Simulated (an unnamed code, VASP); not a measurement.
**PtSe2: VASP beside the unnamed code**

File INCAR:

```
PREC = Accurate
ENCUT = 500
EDIFF = 1E-7
ISMEAR = -1
SIGMA = 0.05
LREAL = F
LASPH = T
NELM = 300
ALGO = All
ISIF = 3
LWAVE = F
LCHARG = F
GGA = LIBXC
LIBXC1 = GGA_X_B88
LIBXC2 = GGA_C_PBE
IBRION = 2
NSW = 60
EDIFFG = -0.01
GGA_COMPAT = F
NELMIN = 4
ISEARCH = 1
KPAR = 4
```

Contents of KPOINTS:

```
Automatic mesh
0
Gamma
  8 8 5
```

File POSCAR:

```
PtSe2
1.0
    3.7240000000      0.0000000000      0.0000000000
   -1.8620000000      3.2250786037      0.0000000000
    0.0000000000      0.0000000000      5.0620000000
Pt Se
1 2
Direct
    0.0000000000      0.0000000000      0.0000000000
    0.6666666667      0.3333333333      0.7500000000
    0.3333333333      0.6666666667      0.2500000000
```

Contents of input.yaml:

```yaml
crystal:
  lattice:
    - [3.724, 0.0, 0.0]
    - [-1.862, 3.2250786037, 0.0]
    - [0.0, 0.0, 5.062]
  atoms:
    - { symbol: Pt, position: [0.0, 0.0, 0.0] }
    - { symbol: Se, position: [0.6666666667, 0.3333333333, 0.75] }
    - { symbol: Se, position: [0.3333333333, 0.6666666667, 0.25] }
hamiltonian:
  xc: { exchange: b88, correlation: pbe }
  pseudopotentials: { kind: paw }
kpoints:
  mp_grid: { grid: [8, 8, 5] }
scf:
  occupations: { method: fermi_dirac, width: 0.05 }
output:
  forces: true
  stress: true
  write_density: true
  write_potential: true
  elf: true
  volumetric_format: npy
relax:
  f_tol: 0.01
  max_steps: 40
  cell: { stress_tol: 0.05 }
```

Alike in both runs: task relaxation of cell and atoms; functional b88 exchange, pbe correlation; k mesh 8 × 8 × 5; occupations fermi-dirac, width 0.05 eV; no spin polarisation.

```csv
,VASP,unnamed code
version,VASP 6.6.1,unnamed code
potentials or method,"VASP PAW PBE potentials, release 64 (Pt, Se)",unnamed-code PAW
plane-wave cutoff (eV),500,420
valence electrons in the cell,22,50
```

VASP gave:

```
gap on the k mesh at the Fermi level, each at its own relaxed structure (eV)  : 1.21
relaxed volume (Å³/atom)                                                      : 30.21
relaxed length of the cell vector where the two differ most in proportion (Å) : 7.437
```

Q: What did the unnamed code give for the same quantities?

A: gap on the k mesh at the Fermi level, each at its own relaxed structure (eV): 1.39; relaxed volume (Å³/atom): 35.96; relaxed length of the cell vector where the two differ most in proportion (Å): 8.854.

VASP's potentials were made for PBE, not for b88 exchange, pbe correlation. One of these differences is far larger than is usual between the two programs; its cause wasn't traced. VASP's potentials hold 22 valence electrons a cell and the unnamed code's 50, so a difference there can come from the potentials and not from the codes.

Neither program's run includes spin-orbit coupling. Noted on VASP's run: the volume moved by over 15 %. Noted on the unnamed code's run: the volume moved by over 15 %; odd divisions of the mesh miss points on the zone boundary, where band edges often lie, so the gap on the mesh can be too wide; the plane-wave basis is chosen anew once the cell has moved, so the energies of steps on either side of that aren't comparable.

Time and hardware:

|  | VASP | unnamed code |
| --- | --- | --- |
| wall time | not given | 89 s |
| run on | 4 cores (one MPI rank each) | 2 threads |
| processor | Intel Xeon Platinum 8488C (Sapphire Rapids) | Intel Xeon at 2.6 GHz (Ice Lake) |
| launch command | `mpirun -np 4 vasp_std > vasp.out` | `dft run input.yaml --threads 2 --pin off --max-ram 5120MiB --backend cpu --events-out ev --progress --plain --runs-dir out` |

Each run was timed once on a host shared with other jobs, which can slow it. The unnamed code's time covers its whole relaxation, of 37 steps. The unnamed code was a development build. These times show the scale of the cost.
